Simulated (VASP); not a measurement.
Write the native input for VASP 6.6.1 that does the following.

```
Task                   : single point
Functional             : PBE
Potentials or basis    : VASP PAW PBE potentials, release 64 (Au)
Cutoff                 : 500 eV
k mesh                 : 20 × 20 × 11
Occupations            : fermi-dirac, width 0.05 eV
Spin                   : no spin polarisation
Dipole correction      : no
Further INCAR settings : ALGO = Normal; EDIFF = 1e-06; NBANDS = 18
```

The structure of Au lies in POSCAR:

```
Au
1.0
    1.4113099650     -2.5559330250      0.0000000000
    1.4113099650      2.5559330250      0.0000000000
    0.0000000000      0.0000000000      4.8931696100
Au
2
Direct
    0.3346720300      0.6653279700      0.2500000000
    0.6653279700      0.3346720300      0.7500000000
```

The input as run:

INCAR

```
SYSTEM = Au
PREC = Accurate ; ENCUT = 500
EDIFF = 1E-6 ; ISMEAR = -1
SIGMA = 0.05 ; LREAL = .False.
LASPH = .True. ; NELM = 120
ALGO = Normal ; ISIF = 2
LWAVE = .False. ; LCHARG = .True.
GGA = PE ; LELF = .True.
LVHAR = .True. ; NBANDS = 18
GGA_COMPAT = .False.
```

KPOINTS

```
regular mesh
0
Gamma
  20 20 11
  0 0 0
```

Potentials or basis: VASP PAW PBE potentials, release 64 (Au).

Command:

```bash
$ cat potpaw_PBE.64/Au/POTCAR > POTCAR
$ mpirun -np 1 vasp_std > vasp.out
```

Results of the run:

* Pressure: 2.9 GPa
* Largest force: 0.017 eV/Å
* Band gap on the k mesh: zero (bands 11 and 12 overlap by 6.07 eV)

Caveat: spin-orbit coupling is left out, which moves the levels of the heavy elements.

Run time: 5.4 min on 1 thread of Oxide Virtual Turin-like Processor, with other jobs on the host, peak memory 0.38 GiB.
